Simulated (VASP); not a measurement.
Wanted: the native input for a VASP 6.6.1 run.

| Quantity | Value |
| --- | --- |
| Task | single point |
| Functional | revPBE |
| Dispersion | D3(BJ) |
| Potentials or basis | VASP PAW PBE potentials, release 64 (S, Hf_pv) |
| Cutoff | 400 eV |
| k mesh | 12 × 12 × 1 |
| Occupations | gaussian, width 0.04 eV |
| Spin | no spin polarisation |
| Dipole correction | yes |
| Further INCAR settings | ALGO = Normal; EDIFF = 1e-06; NBANDS = 18; NELMDL = -8 |

The structure of HfS2 lies in POSCAR:

```
HfS2
1.0
    3.6490103265      0.0000000000      0.0000000000
   -1.8245051632      3.1601356414      0.0000000000
    0.0000000000      0.0000000000     23.7000000000
S Hf
2 1
Direct
    0.3333333333      0.6666666667      0.3239678058
    0.6666666667      0.3333333333      0.4455692176
    0.0000000000      0.0000000000      0.3849584350
```

One way to write it, as run:

INCAR

```
SYSTEM = HfS2
PREC = Accurate
ENCUT = 400
EDIFF = 1E-6
ISMEAR = 0
SIGMA = 0.04
LREAL = .FALSE.
LASPH = .TRUE.
NELM = 120
ALGO = Normal
ISIF = 2
LWAVE = .FALSE.
LCHARG = .TRUE.
LDIPOL = .TRUE.
IDIPOL = 3
DIPOL = 0.5 0.5 0.385
GGA = RE
IVDW = 12
LELF = .TRUE.
LVHAR = .TRUE.
LVACPOTAV = .TRUE.
NBANDS = 18
GGA_COMPAT = .FALSE.
NELMDL = -8
```

KPOINTS

```
Automatic mesh
0
G
  12 12 1
  0 0 0
```

Potentials or basis: VASP PAW PBE potentials, release 64 (S, Hf_pv).

The run is started by

```sh
$ cat potpaw_PBE.64/S/POTCAR potpaw_PBE.64/Hf_pv/POTCAR > POTCAR
$ mpirun -np 1 vasp_std > vasp.out
```

Results of the run:

```json
{
 "Largest force": "0.078 eV/Å",
 "Band gap on the k mesh": "1.38 eV (least direct gap 2.14 eV)",
 "Dispersion energy per atom": "-0.441 eV"
}
```

Caveat: the PAW data sets were made with another functional, which shifts forces and pressure a little; spin-orbit coupling is left out, which moves the levels of the heavy elements.

It took 2 min on 1 thread of Intel Xeon 8259CL, with other jobs on the host, peak memory 0.3 GiB.
